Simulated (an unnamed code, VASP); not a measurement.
## Two plane-wave programs on Bi2Se3

```xyz
5
Lattice="1.9619 1.1327 9.5399 -1.9619 1.1327 9.5399 0.0000 -2.2654 9.5399" Properties=species:S:1:pos:R:3 pbc="T T T"
Bi    0.0000    0.0000   11.4553
Bi    0.0000    0.0000   17.1644
Se    0.0000    0.0000    0.0000
Se    0.0000    0.0000    6.0571
Se    0.0000    0.0000   22.5627
```

Change from the starting cell: strain -0.050 along x and y, +0.000 along z, atoms carried along.

Alike in both runs: task single point; functional PBEsol; k mesh 12 × 12 × 12; occupations gaussian, width 0.03 eV; no spin polarisation.

|  | VASP | unnamed code |
| --- | --- | --- |
| version | VASP 6.6.1 | unnamed code |
| potentials or method | VASP PAW PBE potentials, release 64 (Bi_d, Se) | scalar-relativistic, plane waves, PAW |
| plane-wave cutoff (eV) | 500 | 420 |
| valence electrons in the cell | 48 | 78 |

The unnamed code gave:

| Quantity | Value |
| --- | --- |
| gap on the k mesh at the Fermi level (eV) | 0.18 |
| least direct gap on the mesh (eV) | 0.18 |
| pressure (GPa) | 8.2 |
| traceless stress, the component that is largest in VASP (GPa) | -1.50 |
| rms of the force components (eV/Å) | 0.323 |

Problem. What did VASP give for the same quantities?

Solution. gap on the k mesh at the Fermi level (eV): 0.18; least direct gap on the mesh (eV): 0.18; pressure (GPa): 8.3; traceless stress, the component that is largest in VASP (GPa): -1.50; rms of the force components (eV/Å): 0.333.

VASP's potentials were made for PBE, not for PBEsol. Atom by atom the forces differ by 0.011 eV/Å (rms over components). VASP's potentials hold 48 valence electrons a cell and the unnamed code's 78, so a difference there can come from the potentials and not from the codes.

Neither program's run includes spin-orbit coupling.

How long it took:

|  | VASP | unnamed code |
| --- | --- | --- |
| wall time | not given | 26 s |
| run on | 1 core | 2 threads |
| processor | Intel Xeon Platinum 8559C (Emerald Rapids) | Intel Xeon Platinum 8259CL (Skylake/Cascade Lake) |
| launch command | `mpirun -np 1 vasp_std > vasp.out` | `dft run input.yaml --threads 2 --pin off --max-ram 5120MiB --backend cpu --events-out ev --progress --plain --runs-dir out` |

Each run was timed once on a shared host, so it is rough. A run may also have computed things that aren't shown. The unnamed code was a development build.
